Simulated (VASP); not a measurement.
# TmI4 in VASP: a series of runs

The runs below take TmI4 through single point, with PBE.

All numbers are computed with VASP 6.6.1; they aren't measurements. Logs are shortened: lines on timing, memory, paths and dates and some standing lists are left out, and cuts for length are marked.

### Step 1. The cell of the first run

Symmetry: I4/mmm, No. 139, tetragonal system. Conventional cell: a = 3.623 Å, b = 3.623 Å, c = 28.718 Å, α = 90.00°, β = 90.00°, γ = 90.00°. Within 4.1 Å of Tm (site symmetry 4/mmm) lie 8 I at 3.15 Å and 4 Tm at 3.62 Å. I (site symmetry 4mm) has 4 Tm at 3.15 Å and 9 I at 3.62 to 4.17 Å within 4.2 Å. Within 4.9 Å of I (site symmetry 4mm) lie 12 I at 3.62 to 4.83 Å.

The cell was generated, and may not be a known phase.

### Step 2. Single point, PBE

File INCAR:

```
SYSTEM = TmI4
PREC = Accurate
ENCUT = 500
EDIFF = 1E-6
ISMEAR = 0
SIGMA = 0.2
LREAL = .False.
LASPH = .True.
NELM = 200
ALGO = Normal
ISIF = 2
LWAVE = .False.
LCHARG = .False.
GGA = PE
NBANDS = 26
GGA_COMPAT = .False.
LMAXMIX = 6
```

File KPOINTS:

```
Automatic mesh
0
Gamma
  5 5 5
  0 0 0
```

File POSCAR:

```
TmI4
1.0
   -1.8112602616      1.8112602616     14.3588637335
    1.8112602616     -1.8112602616     14.3588637335
    1.8112602616      1.8112602616    -14.3588637335
Tm I
1 4
Direct
    0.0000000000      0.0000000000      0.0000000000
    0.4360803028      0.4360803028      0.0000000000
    0.8213299664      0.8213299664      0.0000000000
    0.1786700336      0.1786700336      0.0000000000
    0.5639196972      0.5639196972      0.0000000000
```

Potentials or basis: VASP PAW PBE potentials, release 64 (Tm_3, I), 4f in core.

Launch:

```
cat potpaw_PBE.64/Tm_3/POTCAR potpaw_PBE.64/I/POTCAR > POTCAR
mpirun -np 1 vasp_std > vasp.out
```

OUTCAR:

```text
SYSTEM = TmI4
   PREC = Accurate
   ENCUT = 500
   EDIFF = 1E-6
   ISMEAR = 0
   LREAL = .False.
   LASPH = .True.
   NELM = 200
   ISIF = 2
   GGA = PE

 ion  position               nearest neighbor table
   1  0.000  0.000  0.000-   5 3.15   5 3.15   2 3.15   5 3.15   2 3.15   2 3.15   5 3.15   2 3.15

   2  0.436  0.436  0.000-   1 3.15   1 3.15   1 3.15   1 3.15
   3  0.821  0.821  0.000-
   4  0.179  0.179  0.000-
   5  0.564  0.564  0.000-   1 3.15   1 3.15   1 3.15   1 3.15

  LATTYP: Found a body centered tetragonal cell.
 ALAT       =     3.6225205232
 C/A-ratio  =     7.9275541113

  Lattice vectors:

 A1 = (  -1.8112602616,   1.8112602616,  14.3588637335)
 A2 = (   1.8112602616,  -1.8112602616,  14.3588637335)
 A3 = (   1.8112602616,   1.8112602616, -14.3588637335)

Analysis of symmetry for initial positions (statically):
=====================================================================
 Subroutine PRICEL returns:
 Original cell was already a primitive cell.

 Routine SETGRP: Setting up the symmetry group for a
 body centered tetragonal supercell.

 Subroutine GETGRP returns: Found 16 space group operations
 (whereof 16 operations were pure point group operations)
 out of a pool of 16 trial point group operations.

The static configuration has the point symmetry D_4h.

Analysis of symmetry for dynamics (positions and initial velocities):
=====================================================================
 Subroutine PRICEL returns:
 Original cell was already a primitive cell.

 Routine SETGRP: Setting up the symmetry group for a
 body centered tetragonal supercell.

 Subroutine GETGRP returns: Found 16 space group operations
 (whereof 16 operations were pure point group operations)
 out of a pool of 16 trial point group operations.

The dynamic configuration has the point symmetry D_4h.

 Subroutine INISYM returns: Found 16 space group operations
 (whereof 16 operations are pure point group operations),
 and found     1 'primitive' translations

----------------------------------------------------------------------------------------

                                     Primitive cell

  volume of cell :     188.4264

  direct lattice vectors                    reciprocal lattice vectors
    -1.811260262  1.811260262 14.358863733     0.000000000  0.276050886  0.034821697
     1.811260262 -1.811260262 14.358863733     0.276050886  0.000000000  0.034821697
     1.811260262  1.811260262-14.358863733     0.276050886  0.276050886  0.000000000

  length of vectors
    14.585550904 14.585550904 14.585550904     0.278238463  0.278238463  0.390394907

  position of ions in fractional coordinates (direct lattice)
     0.000000000  0.000000000  0.000000000
     0.436080303  0.436080303  0.000000000
     0.821329966  0.821329966  0.000000000
     0.178670034  0.178670034  0.000000000
     0.563919697  0.563919697  0.000000000

  ion indices of the primitive-cell ions
   primitive index   ion index
                 1           1
                 2           2
                 3           3
                 4           4
                 5           5

----------------------------------------------------------------------------------------

 KPOINTS: Automatic mesh

Automatic generation of k-mesh.
 Grid dimensions read from file:
 generate k-points for:    5    5    5

 Generating k-lattice:

  Cartesian coordinates                     Fractional coordinates (reciprocal lattice)
     0.000000000  0.055210177  0.006964339     0.200000000  0.000000000  0.000000000
     0.055210177  0.000000000  0.006964339     0.000000000  0.200000000  0.000000000
     0.055210177  0.055210177  0.000000000     0.000000000  0.000000000  0.200000000

  Length of vectors
     0.055647693  0.055647693  0.078078981

  Shift w.r.t. Gamma in fractional coordinates (k-lattice)
     0.000000000  0.000000000  0.000000000

 Subroutine IBZKPT returns following result:
 ===========================================

 Found     18 irreducible k-points:

 Following reciprocal coordinates:
            Coordinates               Weight
  0.000000  0.000000  0.000000      1.000000
  0.200000  0.000000 -0.000000      8.000000
  0.400000  0.000000 -0.000000      8.000000
  0.200000  0.200000 -0.000000      8.000000
  0.400000  0.200000 -0.000000     16.000000
 -0.400000  0.200000  0.000000     16.000000
[... 10 lines left out ...]
 -0.400000  0.400000  0.400000      4.000000
 -0.400000 -0.400000  0.400000      2.000000
   k-points           NKPTS =     18   k-points in BZ     NKDIM =     18   number of bands    NBANDS=     26
   number of dos      NEDOS =    301   number of ions     NIONS =      5
   total plane-waves  NPLWV = ******
   dimension x,y,z NGX =   108 NGY =  108 NGZ =  108
   dimension x,y,z NGXF=   216 NGYF=  216 NGZF=  216
   ions per type =               1   4
   NGX,Y,Z   is equivalent  to a cutoff of  12.31, 12.31, 12.31 a.u.
   NGXF,Y,Z  is equivalent  to a cutoff of  24.62, 24.62, 24.62 a.u.
 SYSTEM =  TmI4
   PREC   = accura    normal or accurate (medium, high low for compatibility)
   ISTART =      0    job   : 0-new  1-cont  2-samecut
   ICHARG =      2    charge: 1-file 2-atom 10-const
   ISPIN  =      1    spin polarized calculation?
   LNONCOLLINEAR =      F non collinear calculations
   LSORBIT =      F    spin-orbit coupling
   LASPH  =      T    aspherical Exc in radial PAW
   ENCUT  =  500.0 eV  36.75 Ry    6.06 a.u.  26.59 26.59 26.59*2*pi/ulx,y,z
   NELM   =    200;   NELMIN=  2; NELMDL= -5     # of ELM steps
   EDIFF  = 0.1E-05   stopping-criterion for ELM
   LREAL  =      F    real-space projection
   EDIFFG = 0.1E-04   stopping-criterion for IOM
   NSW    =      0    number of steps for IOM
   IBRION =     -1    ionic relax: 0-MD 1-quasi-New 2-CG
   NFREE  =      0    steps in history (QN), initial steepest desc. (CG)
   ISIF   =      2    stress and relaxation
   ISYM   =      2    0-nonsym 1-usesym 2-fastsym
   POTIM  = 0.5000    time-step for ionic-motion
   TEBEG  =    0.0;   TEEND  =   0.0 temperature during run
   PSTRESS=    0.0 pullay stress
   NELECT =      37.0000    total number of electrons
   NUPDOWN=      -1.0000    fix difference up-down
   EMIN   =  10.00;   EMAX   =-10.00  energy-range for DOS
   EFERMI =   0.00;   METHOD = LEGACY
   ISMEAR =     0;   SIGMA  =   0.20  broadening in eV -4-tet -1-fermi 0-gaus
   EFERMI_NEDOS =   21; number of points for ismear=-14 and -15
   IALGO  =     38    algorithm
   IMIX   =      4    mixing-type and parameters
     AMIX     =   0.40;   BMIX     =  1.00
     AMIX_MAG =   1.60;   BMIX_MAG =  1.00
  volume/ion in A,a.u.               =      37.69       254.31
  Fermi-wavevector in a.u.,A,eV,Ry     =   0.951542  1.798154 12.319163  0.905433
  Thomas-Fermi vector in A             =   2.080022
   LORBIT       =      0    0 simple, 1 ext, 2 COOP (PROOUT), +10 PAW based schemes
   GGA     = PE    functional components
   LHFCALC =     F    Hartree Fock is set to
   AEXX    =    0.0000 exact exchange contribution
   IVDW    =     0    specifies the selected vdW correction
   LEPSILON=     F    determine dielectric tensor
   LRPA    =     F    only Hartree local field effects (RPA)
 non-spin polarized calculation
 Gauss-broadening in eV      SIGMA  =   0.20
  energy-cutoff  :      500.00
  volume of cell :      188.43
 maximum number of plane-waves:      4832
 NGX is ok and might be reduce to   108
   NGX = 53   NGY = 53   NGZ = 53

 number of electron      36.9999999 magnetization

 Free energy of the ion-electron system (eV)
  ---------------------------------------------------
  ext. energy  EPLUGINS =         0.00000000
  ---------------------------------------------------
  free energy    TOTEN  =       -13.53808379 eV

  energy without entropy =      -13.51347512  energy(sigma->0) =      -13.52577946

 E-fermi :   3.6020     XC(G=0):  -8.5206

 val. band max:        3.5158079051   @ k =  -0.2000   0.4000   0.2000
 cond. band min:       3.9629477024   @ k =   0.0000   0.0000   0.0000
 fundamental gap:      0.4471397973
 Fermi energy:         3.6019724914

 k-point     1 :       0.0000    0.0000    0.0000
  band No.  band energies     occupation
      1     -22.8636      2.00000
      2     -22.5863      2.00000
      3     -22.5863      2.00000
      4     -11.0102      2.00000
      5     -10.3830      2.00000
      6      -8.5440      2.00000
[... 18 lines left out ...]
     25       7.7927      0.00000
     26       8.1801      0.00000

 k-point     2 :       0.2000    0.0000   -0.0000
  band No.  band energies     occupation
      1     -22.8508      2.00000
      2     -22.6692      2.00000
      3     -22.5788      2.00000
      4     -10.7313      2.00000
      5     -10.2379      2.00000
      6      -8.3525      2.00000
[... 18 lines left out ...]
     25       7.2190      0.00000
     26       9.2950      0.00000

 k-point     3 :       0.4000    0.0000   -0.0000
  band No.  band energies     occupation
      1     -22.8299      2.00000
      2     -22.7997      2.00000
      3     -22.5666      2.00000
      4     -10.1999      2.00000
      5      -9.9746      2.00000
      6      -7.9950      2.00000
[... 18 lines left out ...]
     25       7.2848      0.00000
     26       9.3365      0.00000

 k-point     4 :       0.2000    0.2000   -0.0000
  band No.  band energies     occupation
      1     -22.8392      2.00000
      2     -22.6647      2.00000
      3     -22.6531      2.00000
      4     -10.4940      2.00000
      5     -10.0713      2.00000
      6      -8.1634      2.00000
[... 18 lines left out ...]
     25       7.6292      0.00000
     26       9.9196      0.00000
[... 322 lines left out ...]
      1     -22.8636      2.00000
      2     -22.5863      2.00000
      3     -22.5863      2.00000
      4     -11.0102      2.00000
      5     -10.3831      2.00000
      6      -8.5414      2.00000
[... 18 lines left out ...]
     25       7.7930      0.00000
     26       8.1511      0.00000

 k-point    17 :      -0.4000    0.4000    0.4000
  band No.  band energies     occupation
      1     -22.8508      2.00000
      2     -22.6692      2.00000
      3     -22.5788      2.00000
      4     -10.7312      2.00000
      5     -10.2381      2.00000
      6      -8.3480      2.00000
[... 18 lines left out ...]
     25       7.2191      0.00000
     26       9.3990      0.00000

 k-point    18 :      -0.4000   -0.4000    0.4000
  band No.  band energies     occupation
      1     -22.8636      2.00000
      2     -22.5863      2.00000
      3     -22.5863      2.00000
      4     -11.0102      2.00000
      5     -10.3832      2.00000
      6      -8.5366      2.00000
[... 18 lines left out ...]
     25       7.7934      0.00000
     26       8.0980      0.00000

------------------------ aborting loop because EDIFF is reached ----------------------------------------

  FORCE on cell =-STRESS in cart. coord.  units (eV):
  Direction    XX          YY          ZZ          XY          YZ          ZX
  --------------------------------------------------------------------------------------
  -------------------------------------------------------------------------------------
  Total        0.0894251      0.0894251      0.4263908      0.0000000     -0.0000000      0.0000000
  in kB        0.7603757      0.7603757      3.6255727      0.0000000     -0.0000000      0.0000000
  external PRESSURE =       1.7154414 kB  Pullay stress =       0.0000000 kB

 VOLUME and BASIS-vectors are now :
 -----------------------------------------------------------------------------
  energy-cutoff  :      500.00
  volume of cell :      188.43
      direct lattice vectors                 reciprocal lattice vectors
    -1.811260262  1.811260262 14.358863733     0.000000000  0.276050886  0.034821697
     1.811260262 -1.811260262 14.358863733     0.276050886  0.000000000  0.034821697
     1.811260262  1.811260262-14.358863733     0.276050886  0.276050886  0.000000000

 POSITION                                       TOTAL-FORCE (eV/Angst)
 -----------------------------------------------------------------------------------
      0.00000      0.00000      0.00000         0.000000      0.000000     -0.000000
      0.00000      0.00000     12.52324         0.000000      0.000000     -0.098760
      0.00000      0.00000     23.58673         0.000000      0.000000      0.024459
      0.00000      0.00000      5.13100        -0.000000     -0.000000     -0.024459
      0.00000      0.00000     16.19449        -0.000000     -0.000000      0.098760
 -----------------------------------------------------------------------------------
    total drift:                                0.000000      0.000000     -0.000000

  FREE ENERGIE OF THE ION-ELECTRON SYSTEM (eV)
  ---------------------------------------------------
  free  energy   TOTEN  =       -13.5380837932 eV

  energy  without entropy=      -13.5134751202  energy(sigma->0) =      -13.52577946
```

Run time: 24 min. Hardware: 1 thread of Intel Xeon Platinum 8488C (Sapphire Rapids), shared host; peak memory 1.9 GiB.

Results:

```yaml
Free_energy: -13.5381 eV
Pressure: 0.2 GPa
Largest_force: 0.099 eV/Å
Band_gap_on_the_k_mesh: zero (an odd number of electrons rules out a gap without spin polarisation)
```

Forces in eV/Å, atoms in the order of the input:
```
Tm   0.000  0.000  0.000
I    0.000  0.000 -0.099
I    0.000  0.000  0.024
I    0.000  0.000 -0.024
I    0.000  0.000  0.099
```

Levels at points of the mesh, in eV from the Fermi level:
```tsv
k point	band 16	band 17	band 18	band 19	band 20	band 21
(0.00, 0.00, 0.00)	-0.97	0.36	0.36	0.44	0.44	1.01
```

Caveat: spin-orbit coupling is left out, which moves the levels of the heavy elements; the 4f electrons are frozen in the core, so they carry no moment and show no levels; an odd number of electrons without spin polarisation forces a metal; a magnetic or distorted state may lie lower; the run has no spin polarisation.

### Step 3. Single point, PBE

This run uses another cell than the first one, of 54.13 Å³/atom.

File INCAR:

```
SYSTEM = TmI4
PREC     = Accurate       ! precision mode
ENCUT    = 500            ! plane-wave cutoff, eV
EDIFF    = 1E-6           ! SCF threshold, eV
ISMEAR   = 0              ! smearing method
SIGMA    = 0.2            ! smearing width, eV
LREAL    = .False.        ! projectors in reciprocal space
LASPH    = .True.         ! aspherical terms in the spheres
NELM     = 200            ! most SCF steps
ALGO     = Normal         ! electronic algorithm
ISIF     = 2              ! what is computed and relaxed
LWAVE    = .False.        ! write WAVECAR
LCHARG   = .False.        ! write CHGCAR
GGA      = PE             ! functional
NBANDS   = 26             ! bands
GGA_COMPAT= .False.      
LMAXMIX  = 6              ! l up to which the mixer works
```

File KPOINTS:

```
regular mesh
0
Gamma
  3 3 3
  0 0 0
```

File POSCAR:

```
TmI4
1.0
   -3.9168389183      3.9168389183      4.4100399659
    3.9168389183     -3.9168389183      4.4100399659
    3.9168389183      3.9168389183     -4.4100399659
Tm I
1 4
Direct
    0.5000000000      0.5000000000      0.0000000000
    0.2371082369      0.2450561424      0.4821643793
    0.7628917631      0.7549438576      0.5178356207
    0.2450561424      0.7628917631      1.0079479055
    0.7549438576      0.2371082369     -0.0079479055
```

Potentials or basis: VASP PAW PBE potentials, release 64 (Tm_3, I), 4f in core.

Launch:

```
cat potpaw_PBE.64/Tm_3/POTCAR potpaw_PBE.64/I/POTCAR > POTCAR
mpirun -np 1 vasp_std > vasp.out
```

Run time: 46 s. Hardware: 1 thread of AMD EPYC 9R45 (Zen 5), shared host; peak memory 0.35 GiB.

Results (log left out):

```
Free energy            : -14.0812 eV
Pressure               : 0.4 GPa
Largest force          : 0.020 eV/Å
Band gap on the k mesh : zero (an odd number of electrons rules out a gap without spin polarisation)
```

Forces in eV/Å, atoms in the order of the input:
```
Tm   0.000  0.000  0.000
I   -0.018 -0.007  0.000
I    0.018  0.007  0.000
I    0.007 -0.018  0.000
I   -0.007  0.018  0.000
```

Levels at points of the mesh, in eV from the Fermi level:
```tsv
k point	band 15	band 16	band 17	band 18	band 19	band 20	band 21	band 22
(0.00, 0.00, 0.00)	-0.87	-0.22	-0.22	-0.14	0.43	1.96	2.97	3.31
```

Caveat: spin-orbit coupling is left out, which moves the levels of the heavy elements; the 4f electrons are frozen in the core, so they carry no moment and show no levels; an odd number of electrons without spin polarisation forces a metal; a magnetic or distorted state may lie lower; the run has no spin polarisation. Spin polarisation is off, so any magnetic state and its effect on volume and gap are missing.

The gap in the log of VASP goes by the Fermi energy; the results here count the filled bands.